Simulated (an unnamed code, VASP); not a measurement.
**P in VASP and in the unnamed code**

INCAR

```
SYSTEM = P
  PREC = Accurate
  ENCUT = 520
  EDIFF = 1E-7
  ISMEAR = -1
  SIGMA = 0.1
  LREAL = .False.
  LASPH = .True.
  NELM = 100
  ALGO = Normal
  ISIF = 2
  LWAVE = .False.
  LCHARG = .False.
  GGA = PE
  NBANDS = 12
```

KPOINTS

```
regular mesh
0
Gamma
  18 18 18
  0 0 0
```

Contents of POSCAR:

```
P
1.0
   -2.1367224148      2.1367224148      1.1210232226
    2.1367224148     -2.1367224148      1.1210232226
    2.1367224148      2.1367224148     -1.1210232226
P
2
Direct
   -0.3750000000     -0.1250000000     -0.2500000000
    0.3750000000      0.1250000000      0.2500000000
```

Input for the unnamed code:

```yaml
crystal:
  lattice:
    - [-2.1367224148, 2.1367224148, 1.1210232226]
    - [2.1367224148, -2.1367224148, 1.1210232226]
    - [2.1367224148, 2.1367224148, -1.1210232226]
  atoms:
    - { symbol: P, position: [-0.375, -0.125, -0.25] }
    - { symbol: P, position: [0.375, 0.125, 0.25] }
kpoints:
  mp_grid: { grid: [18, 18, 18] }
scf:
  occupations: { method: fermi_dirac, width: 0.1 }
hamiltonian:
  xc: pbe
  pseudopotentials: { kind: paw }
output:
  forces: true
  stress: true
  eigenvalues: true
  populations: true
```

Change from the starting cell: volume scaled by 0.68, PAW files.

Alike in both runs: task single point; functional PBE; k mesh 18 × 18 × 18; occupations fermi-dirac, width 0.1 eV; no spin polarisation.

|  | VASP | unnamed code |
| --- | --- | --- |
| version | VASP 6.6.1 | unnamed code |
| potentials or method | VASP PAW PBE potentials, release 64 (P) | PAW with the unnamed code's default frozen-core files, scalar-relativistic |
| plane-wave cutoff (eV) | 520 | 420 |
| valence electrons in the cell | 10 | 10 |

|  | VASP | unnamed code | unnamed code less VASP |
| --- | --- | --- | --- |
| pressure (GPa) | 68.3 | 69.3 | +1.02 |
| traceless stress, the component that is largest in VASP (GPa) | -0.02 | 0.09 | +0.112 |

Both programs put the cell under a high pressure, so it lies far from rest at this level.

Noted on VASP's run: the cell as given lies far from equilibrium.

Run times:

- unnamed code: 3.5 s of wall time on 1 thread of an Intel Xeon 6975P-C (Granite Rapids), started by `dft run input.yaml --threads 1 --pin off --max-ram 2048MiB --backend cpu --events-out ev --progress --plain --runs-dir out`.

Each run was timed once on a shared host, so it is rough. A run may also have computed things that aren't shown. The unnamed code was a development build.
